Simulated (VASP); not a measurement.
# BeH2 (Fm-3m) in VASP: notebook

The runs below take BeH2 through single point, with LDA.

Program: VASP 6.6.1. These are calculated values, not measurements. Logs are shortened: lines on timing, memory, paths and dates and some standing lists are left out, and cuts for length are marked.

## Step 1: The cell of the first run

It takes space group Fm-3m (No. 225, cubic). The conventional cell has a = 4.064 Å, b = 4.064 Å, c = 4.064 Å, α = 90.00°, β = 90.00°, γ = 90.00°. Be (site symmetry m-3m) has 8 H at 1.76 Å within 2.3 Å. Within 2.3 Å of H (site symmetry -43m) lie 4 Be at 1.76 Å and 6 H at 2.03 Å.

## Step 2: Single point, LDA

The input, INCAR:

```
SYSTEM = BeH2
PREC     = Accurate       ! precision mode
ENCUT    = 600            ! plane-wave cutoff, eV
EDIFF    = 1E-6           ! SCF threshold, eV
ISMEAR   = 0              ! smearing method
SIGMA    = 0.05           ! smearing width, eV
LREAL    = .False.        ! projectors in reciprocal space
LASPH    = .True.         ! aspherical terms in the spheres
NELM     = 120            ! most SCF steps
ALGO     = Normal         ! electronic algorithm
ISIF     = 2              ! what is computed and relaxed
LWAVE    = .False.        ! write WAVECAR
LCHARG   = .False.        ! write CHGCAR
GGA      = CA             ! functional
NBANDS   = 9              ! bands
GGA_COMPAT= .False.
```

The input, KPOINTS:

```
regular mesh
0
Gamma
  8 8 8
  0 0 0
```

The input, POSCAR:

```
BeH2
1.0
    0.0000000000      2.0318255637      2.0318255637
    2.0318255637      0.0000000000      2.0318255637
    2.0318255637      2.0318255637      0.0000000000
Be H
1 2
Direct
    0.0000000000      0.0000000000      0.0000000000
    0.2500000000      0.2500000000      0.2500000000
    0.7500000000      0.7500000000      0.7500000000
```

Potentials or basis: VASP PAW LDA potentials, release 64 (Be, H).

Run with:

```
$ cat potpaw_LDA.64/Be/POTCAR potpaw_LDA.64/H/POTCAR > POTCAR
$ mpirun -np 1 vasp_std > vasp.out
```

OUTCAR:

```text
SYSTEM = BeH2
   PREC = Accurate
   ENCUT = 600
   EDIFF = 1E-6
   ISMEAR = 0
   LREAL = .False.
   LASPH = .True.
   NELM = 120
   ISIF = 2
   GGA = CA

 ion  position               nearest neighbor table
   1  0.000  0.000  0.000-
   2  0.250  0.250  0.250-
   3  0.750  0.750  0.750-

  LATTYP: Found a face centered cubic cell.
 ALAT       =     4.0636511274

  Lattice vectors:

 A1 = (   0.0000000000,   2.0318255637,   2.0318255637)
 A2 = (   2.0318255637,   0.0000000000,   2.0318255637)
 A3 = (   2.0318255637,   2.0318255637,   0.0000000000)

Analysis of symmetry for initial positions (statically):
=====================================================================
 Subroutine PRICEL returns:
 Original cell was already a primitive cell.

 Routine SETGRP: Setting up the symmetry group for a
 face centered cubic supercell.

 Subroutine GETGRP returns: Found 48 space group operations
 (whereof 48 operations were pure point group operations)
 out of a pool of 48 trial point group operations.

The static configuration has the point symmetry O_h .

Analysis of symmetry for dynamics (positions and initial velocities):
=====================================================================
 Subroutine PRICEL returns:
 Original cell was already a primitive cell.

 Routine SETGRP: Setting up the symmetry group for a
 face centered cubic supercell.

 Subroutine GETGRP returns: Found 48 space group operations
 (whereof 48 operations were pure point group operations)
 out of a pool of 48 trial point group operations.

The dynamic configuration has the point symmetry O_h .

 Subroutine INISYM returns: Found 48 space group operations
 (whereof 48 operations are pure point group operations),
 and found     1 'primitive' translations

----------------------------------------------------------------------------------------

                                     Primitive cell

  volume of cell :      16.7760

  direct lattice vectors                    reciprocal lattice vectors
     0.000000000  2.031825564  2.031825564    -0.246084117  0.246084117  0.246084117
     2.031825564  0.000000000  2.031825564     0.246084117 -0.246084117  0.246084117
     2.031825564  2.031825564  0.000000000     0.246084117  0.246084117 -0.246084117

  length of vectors
     2.873435269  2.873435269  2.873435269     0.426230194  0.426230194  0.426230194

  position of ions in fractional coordinates (direct lattice)
     0.000000000  0.000000000  0.000000000
     0.250000000  0.250000000  0.250000000
     0.750000000  0.750000000  0.750000000

  ion indices of the primitive-cell ions
   primitive index   ion index
                 1           1
                 2           2
                 3           3

----------------------------------------------------------------------------------------

 KPOINTS: regular mesh

Automatic generation of k-mesh.
 Grid dimensions read from file:
 generate k-points for:    8    8    8

 Generating k-lattice:

  Cartesian coordinates                     Fractional coordinates (reciprocal lattice)
    -0.030760515  0.030760515  0.030760515     0.125000000  0.000000000  0.000000000
     0.030760515 -0.030760515  0.030760515     0.000000000  0.125000000  0.000000000
     0.030760515  0.030760515 -0.030760515     0.000000000  0.000000000  0.125000000

  Length of vectors
     0.053278774  0.053278774  0.053278774

  Shift w.r.t. Gamma in fractional coordinates (k-lattice)
     0.000000000  0.000000000  0.000000000

 Subroutine IBZKPT returns following result:
 ===========================================

 Found     29 irreducible k-points:

 Following reciprocal coordinates:
            Coordinates               Weight
  0.000000  0.000000  0.000000      1.000000
  0.125000  0.000000  0.000000      8.000000
  0.250000  0.000000  0.000000      8.000000
  0.375000  0.000000  0.000000      8.000000
  0.500000  0.000000  0.000000      4.000000
  0.125000  0.125000  0.000000      6.000000
[... 16 lines left out ...]
  0.500000  0.250000  0.125000     48.000000
 -0.375000  0.250000  0.125000     24.000000
 [... further k-points ...]
   k-points           NKPTS =     29   k-points in BZ     NKDIM =     29   number of bands    NBANDS=      9
   number of dos      NEDOS =    301   number of ions     NIONS =      3
   total plane-waves  NPLWV =  13824
   dimension x,y,z NGX =    24 NGY =   24 NGZ =   24
   dimension x,y,z NGXF=    48 NGYF=   48 NGZF=   48
   ions per type =               1   2
   NGX,Y,Z   is equivalent  to a cutoff of  13.89, 13.89, 13.89 a.u.
   NGXF,Y,Z  is equivalent  to a cutoff of  27.77, 27.77, 27.77 a.u.
 SYSTEM =  BeH2
   PREC   = accura    normal or accurate (medium, high low for compatibility)
   ISTART =      0    job   : 0-new  1-cont  2-samecut
   ICHARG =      2    charge: 1-file 2-atom 10-const
   ISPIN  =      1    spin polarized calculation?
   LNONCOLLINEAR =      F non collinear calculations
   LSORBIT =      F    spin-orbit coupling
   LASPH  =      T    aspherical Exc in radial PAW
   ENCUT  =  600.0 eV  44.10 Ry    6.64 a.u.   5.74  5.74  5.74*2*pi/ulx,y,z
   NELM   =    120;   NELMIN=  2; NELMDL= -5     # of ELM steps
   EDIFF  = 0.1E-05   stopping-criterion for ELM
   LREAL  =      F    real-space projection
   EDIFFG = 0.1E-04   stopping-criterion for IOM
   NSW    =      0    number of steps for IOM
   IBRION =     -1    ionic relax: 0-MD 1-quasi-New 2-CG
   NFREE  =      0    steps in history (QN), initial steepest desc. (CG)
   ISIF   =      2    stress and relaxation
   ISYM   =      2    0-nonsym 1-usesym 2-fastsym
   POTIM  = 0.5000    time-step for ionic-motion
   TEBEG  =    0.0;   TEEND  =   0.0 temperature during run
   PSTRESS=    0.0 pullay stress
   NELECT =       4.0000    total number of electrons
   NUPDOWN=      -1.0000    fix difference up-down
   EMIN   =  10.00;   EMAX   =-10.00  energy-range for DOS
   EFERMI =   0.00;   METHOD = LEGACY
   ISMEAR =     0;   SIGMA  =   0.05  broadening in eV -4-tet -1-fermi 0-gaus
   EFERMI_NEDOS =   21; number of points for ismear=-14 and -15
   IALGO  =     38    algorithm
   IMIX   =      4    mixing-type and parameters
     AMIX     =   0.40;   BMIX     =  1.00
     AMIX_MAG =   1.60;   BMIX_MAG =  1.00
  volume/ion in A,a.u.               =       5.59        37.74
  Fermi-wavevector in a.u.,A,eV,Ry     =   1.015154  1.918362 14.021304  1.030537
  Thomas-Fermi vector in A             =   2.148423
   LORBIT       =      0    0 simple, 1 ext, 2 COOP (PROOUT), +10 PAW based schemes
   GGA     = CA    functional components
   LHFCALC =     F    Hartree Fock is set to
   AEXX    =    0.0000 exact exchange contribution
   IVDW    =     0    specifies the selected vdW correction
   LEPSILON=     F    determine dielectric tensor
   LRPA    =     F    only Hartree local field effects (RPA)
 non-spin polarized calculation
 Gauss-broadening in eV      SIGMA  =   0.05
  energy-cutoff  :      600.00
  volume of cell :       16.78
 maximum number of plane-waves:       568
   NGX = 11   NGY = 11   NGZ = 11

 number of electron       4.0000000 magnetization

 Free energy of the ion-electron system (eV)
  ---------------------------------------------------
  ext. energy  EPLUGINS =         0.00000000
  ---------------------------------------------------
  free energy    TOTEN  =        -9.99351499 eV

  energy without entropy =       -9.99351499  energy(sigma->0) =       -9.99351499

 E-fermi :   4.6463     XC(G=0): -10.0144

 val. band max:        4.4532662163   @ k =  -0.2500   0.5000   0.2500
 cond. band min:       4.8470194534   @ k =   0.2500   0.1250   0.0000
 fundamental gap:      0.3937532370
 Fermi energy:         4.6463124952

 k-point     1 :       0.0000    0.0000    0.0000
  band No.  band energies     occupation
      1      -8.6908      2.00000
      2       8.2122      0.00000
      3      13.1096      0.00000
      4      13.1096      0.00000
      5      13.1096      0.00000
      6      18.7988      0.00000
      7      18.7988      0.00000
      8      18.7988      0.00000
      9      23.1792      0.00000

 k-point     2 :       0.1250    0.0000    0.0000
  band No.  band energies     occupation
      1      -8.3400      2.00000
      2       6.9998      0.00000
      3      11.9097      0.00000
      4      12.6319      0.00000
      5      12.6319      0.00000
      6      19.6022      0.00000
      7      19.6022      0.00000
      8      20.6495      0.00000
      9      22.4686      0.00000

 k-point     3 :       0.2500    0.0000    0.0000
  band No.  band energies     occupation
      1      -7.2880      2.00000
      2       3.6675      2.00000
      3      11.8508      0.00000
      4      11.8508      0.00000
      5      11.9498      0.00000
      6      18.2891      0.00000
      7      19.7963      0.00000
      8      19.7963      0.00000
      9      24.9744      0.00000

 k-point     4 :       0.3750    0.0000    0.0000
  band No.  band energies     occupation
      1      -5.5455      2.00000
      2       0.1016      2.00000
      3      11.3291      0.00000
      4      11.3291      0.00000
      5      12.9817      0.00000
      6      16.1596      0.00000
      7      18.6405      0.00000
      8      18.6405      0.00000
      9      25.4894      0.00000

 k-point     5 :       0.5000    0.0000    0.0000
  band No.  band energies     occupation
      1      -3.5343      2.00000
      2      -2.5573      2.00000
      3      11.1590      0.00000
      4      11.1590      0.00000
      5      14.2422      0.00000
      6      14.6096      0.00000
      7      18.1324      0.00000
      8      18.1324      0.00000
      9      25.2676      0.00000

 k-point     6 :       0.1250    0.1250    0.0000
  band No.  band energies     occupation
      1      -8.2255      2.00000
      2       7.0851      0.00000
      3      11.5039      0.00000
      4      11.5039      0.00000
      5      12.5960      0.00000
      6      19.4192      0.00000
      7      20.9930      0.00000
      8      20.9930      0.00000
      9      21.0218      0.00000
[... 169 lines left out ...]
 k-point    21 :       0.5000    0.5000    0.0000
  band No.  band energies     occupation
      1      -3.4493      2.00000
      2       3.3813      2.00000
      3       3.4937      2.00000
      4       7.3320      0.00000
      5       7.3320      0.00000
      6      14.3893      0.00000
      7      22.8929      0.00000
      8      31.0475      0.00000
      9      31.0475      0.00000

 k-point    22 :       0.3750    0.2500    0.1250
  band No.  band energies     occupation
      1      -6.3909      2.00000
      2       3.1544      2.00000
      3       8.1611      0.00000
      4      10.4891      0.00000
      5      11.9581      0.00000
      6      15.9143      0.00000
      7      21.3816      0.00000
      8      23.2008      0.00000
      9      25.4485      0.00000

 k-point    23 :       0.5000    0.2500    0.1250
  band No.  band energies     occupation
      1      -4.7018      2.00000
      2       0.4498      2.00000
      3       7.3184      0.00000
      4       8.8173      0.00000
      5      13.1676      0.00000
      6      15.4877      0.00000
      7      20.7689      0.00000
      8      23.3816      0.00000
      9      26.0829      0.00000

 k-point    24 :      -0.3750    0.2500    0.1250
  band No.  band energies     occupation
      1      -2.6799      2.00000
      2      -2.0365      2.00000
      3       7.6063      0.00000
      4       7.7324      0.00000
      5      13.6533      0.00000
      6      15.3946      0.00000
      7      21.1405      0.00000
      8      22.1426      0.00000
      9      26.9295      0.00000

 [... further k-points ...]

------------------------ aborting loop because EDIFF is reached ----------------------------------------

  FORCE on cell =-STRESS in cart. coord.  units (eV):
  Direction    XX          YY          ZZ          XY          YZ          ZX
  --------------------------------------------------------------------------------------
  -------------------------------------------------------------------------------------
  Total       -1.0338063     -1.0338063     -1.0338063     -0.0000000     -0.0000000     -0.0000000
  in kB      -98.7325859    -98.7325859    -98.7325859     -0.0000000     -0.0000000     -0.0000000
  external PRESSURE =     -98.7325859 kB  Pullay stress =       0.0000000 kB

 VOLUME and BASIS-vectors are now :
 -----------------------------------------------------------------------------
  energy-cutoff  :      600.00
  volume of cell :       16.78
      direct lattice vectors                 reciprocal lattice vectors
     0.000000000  2.031825564  2.031825564    -0.246084117  0.246084117  0.246084117
     2.031825564  0.000000000  2.031825564     0.246084117 -0.246084117  0.246084117
     2.031825564  2.031825564  0.000000000     0.246084117  0.246084117 -0.246084117

 POSITION                                       TOTAL-FORCE (eV/Angst)
 -----------------------------------------------------------------------------------
      0.00000      0.00000      0.00000        -0.000000      0.000000      0.000000
      1.01591      1.01591      1.01591         0.000000     -0.000000      0.000000
      3.04774      3.04774      3.04774        -0.000000      0.000000     -0.000000
 -----------------------------------------------------------------------------------
    total drift:                                0.000000      0.000000      0.000000

  FREE ENERGIE OF THE ION-ELECTRON SYSTEM (eV)
  ---------------------------------------------------
  free  energy   TOTEN  =        -9.9935149903 eV

  energy  without entropy=       -9.9935149901  energy(sigma->0) =       -9.99351499
```

It took 3.2 s on 1 thread of Intel Xeon (Emerald Rapids), shared host; peak memory 0.12 GiB.

Results:

* Free energy: -9.9935 eV
* Pressure: -9.9 GPa
* Band gap on the k mesh: zero (bands 2 and 3 overlap by 4.72 eV)

Levels at points of the mesh, in eV from the Fermi level:
| k point | band 1 | band 2 | band 3 | band 4 | band 5 |
| --- | --- | --- | --- | --- | --- |
| (0.00, 0.00, 0.00) | -13.34 | 3.57 | 8.46 | 8.46 | 8.46 |
| (0.50, 0.00, 0.00) | -8.18 | -7.20 | 6.51 | 6.51 | 9.60 |
| (0.50, 0.50, 0.00) | -8.10 | -1.27 | -1.15 | 2.69 | 2.69 |

Caveat: the cell stands under tension.

## Step 3: Single point, LDA

This run uses another cell than the first one, of 6.54 Å³/atom.

The input, INCAR:

```
SYSTEM = BeH2
PREC = Accurate ; ENCUT = 600
EDIFF = 1E-6 ; ISMEAR = 0
SIGMA = 0.05 ; LREAL = .FALSE.
LASPH = .TRUE. ; NELM = 120
ALGO = Normal ; ISIF = 2
LWAVE = .FALSE. ; LCHARG = .FALSE.
GGA = CA ; NBANDS = 9
GGA_COMPAT = .FALSE.
```

The input, KPOINTS:

```
Automatic mesh
0
G
  8 8 8
  0 0 0
```

The input, POSCAR:

```
BeH2
1.0
    0.0000000000      2.1408147982      2.1408147982
    2.1408147982      0.0000000000      2.1408147982
    2.1408147982      2.1408147982      0.0000000000
Be H
1 2
Direct
    0.0000000000      0.0000000000      0.0000000000
    0.2500000000      0.2500000000      0.2500000000
    0.7500000000      0.7500000000      0.7500000000
```

Potentials or basis: VASP PAW LDA potentials, release 64 (Be, H).

Run with:

```
$ cat potpaw_LDA.64/Be/POTCAR potpaw_LDA.64/H/POTCAR > POTCAR
$ mpirun -np 1 vasp_std > vasp.out
```

It took 4.2 s on 1 thread of Intel Xeon 8481C, shared host; peak memory 0.12 GiB.

Results (log left out):

| Property | Result |
| --- | --- |
| Free energy | -9.7407 eV |
| Pressure | -17.4 GPa |
| Band gap on the k mesh | zero (bands 2 and 3 overlap by 4.05 eV) |

Levels at points of the mesh, in eV from the Fermi level:
```csv
k point,band 1,band 2,band 3,band 4,band 5,band 6
"(0.00, 0.00, 0.00)",-12.09,2.87,7.46,7.46,7.46,13.02
"(0.50, 0.00, 0.00)",-7.31,-6.66,5.78,5.78,7.96,8.96
"(0.50, 0.50, 0.00)",-7.30,-1.29,-1.19,2.48,2.48,8.65
```

Caveat: the cell stands under tension.

The gap in the log of VASP goes by the Fermi energy; the results here count the filled bands.